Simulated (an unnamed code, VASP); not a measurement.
**Two plane-wave programs on Ti3Zn**

File INCAR:

```
SYSTEM = Ti3Zn
PREC = Accurate
ENCUT = 520
EDIFF = 1E-6
ISMEAR = 0
SIGMA = 0.15
LREAL = .False.
LASPH = .True.
NELM = 80
ALGO = Fast
ISIF = 2
LWAVE = .False.
LCHARG = .True.
GGA = CA
LELF = .True.
LVHAR = .True.
NBANDS = 32
```

KPOINTS

```
Automatic mesh
0
Gamma
  12 12 12
  0 0 0
```

File POSCAR:

```
Ti3Zn
1.0
    3.9793165709      0.0715128088      0.0715128088
    0.0715128088      3.9793165709      0.0715128088
    0.0715128088      0.0715128088      3.9793165709
Ti Zn
3 1
Direct
    0.0000000000      0.5000000000      0.5000000000
    0.5000000000      0.0000000000      0.5000000000
    0.5000000000      0.5000000000      0.0000000000
    0.0000000000      0.0000000000      0.0000000000
```

Input for the unnamed code:

```yaml
crystal:
  lattice:
    - [3.9793165709, 0.0715128088, 0.0715128088]
    - [0.0715128088, 3.9793165709, 0.0715128088]
    - [0.0715128088, 0.0715128088, 3.9793165709]
  atoms:
    - { symbol: Ti, position: [0.0, 0.5, 0.5] }
    - { symbol: Ti, position: [0.5, 0.0, 0.5] }
    - { symbol: Ti, position: [0.5, 0.5, 0.0] }
    - { symbol: Zn, position: [0.0, 0.0, 0.0] }
basis:
  ecutwfc: 520.0
kpoints:
  mp_grid: { grid: [12, 12, 12] }
hamiltonian:
  xc: lda
scf:
  occupations: { method: gaussian, width: 0.15 }
output:
  forces: true
  stress: true
  eigenvalues: true
```

Alike in both runs: task single point; functional LDA; k mesh 12 × 12 × 12; occupations gaussian, width 0.15 eV; no spin polarisation.

|  | VASP | unnamed code |
| --- | --- | --- |
| version | VASP 6.6.1 | unnamed code |
| potentials or method | VASP PAW LDA potentials, release 64 (Ti_sv, Zn) | scalar-relativistic, plane waves, PAW |
| plane-wave cutoff (eV) | 520 | 520 |
| valence electrons in the cell | 48 | 48 |

|  | VASP | unnamed code | unnamed code less VASP |
| --- | --- | --- | --- |
| gap on the k mesh at the Fermi level (eV) | none | none | - |
| pressure (GPa) | -5.6 | -5.8 | -0.21 |
| traceless stress, the component that is largest in VASP (GPa) | -2.48 | -2.47 | +0.012 |

LDA's correlation is that of Perdew and Zunger in VASP and of Perdew and Wang (1992) in the unnamed code. A gap of «none» marks a metal or a gap that the smearing closes.

Run times:

|  | unnamed code | VASP |
| --- | --- | --- |
| wall time | 7.6 s | not given |
| run on | 2 threads | 1 core |
| processor | Intel Xeon Platinum 8488C (Sapphire Rapids) | Intel Xeon 6975P-C (Granite Rapids) |
| launch command | `dft run input.yaml --threads 2 --pin off --max-ram 4096MiB --backend cpu --events-out ev --progress --plain --runs-dir out` | `mpirun -np 1 vasp_std > vasp.out` |

Each run was timed once on a host shared with other jobs, which can slow it. A time includes anything else that the run computed. The unnamed code was a development build. These times show the scale of the cost.
